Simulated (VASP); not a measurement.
A run of VASP 6.6.1 is set up as follows.

File INCAR:

```
  PREC = Accurate
  ENCUT = 520
  EDIFF = 1E-7
  ISMEAR = 0
  SIGMA = 0.05
  LREAL = F
  LASPH = T
  NELM = 80
  ALGO = Normal
  ISIF = 2
  LWAVE = F
  LCHARG = F
  GGA = PE
  NBANDS = 26
```

File KPOINTS:

```
Automatic mesh
0
Gamma
  8 8 5
```

Contents of POSCAR:

```
ZnO
1.0
    3.2695000013      0.0000000000      0.0000000000
   -1.6347500007      2.8314700588      0.0000000000
    0.0000000000      0.0000000000      5.2070000000
Zn O
2 2
Direct
    0.3333333333      0.6666666667     -0.0002850939
    0.6666666667      0.3333333333      0.4997149061
    0.3333333333      0.6666666667      0.3822850939
    0.6666666667      0.3333333333      0.8822850939
```

Potentials or basis: VASP PAW PBE potentials, release 64 (Zn, O).

Run with:

```console
$ cat potpaw_PBE.64/Zn/POTCAR potpaw_PBE.64/O/POTCAR > POTCAR
$ mpirun -np 1 vasp_std > vasp.out
```

Problem. What does it give for the band gap on the k mesh?

Solution. 0.78 eV.

Problem. Predict the pressure.

Solution. 4.0 GPa.

Stress tensor (GPa, compression positive):
```
3.55 0.00 0.00
0.00 3.55 0.00
0.00 0.00 4.89
```

Caveat: the cell stands under pressure; semilocal functionals underestimate gaps, and a narrow one can read as zero.

Time and hardware: the PBE single point behind this (4 atoms in its input) took 27 s on one MPI rank of Intel Xeon Platinum 8259CL (Skylake/Cascade Lake). The host was shared with other jobs, which can slow a run.
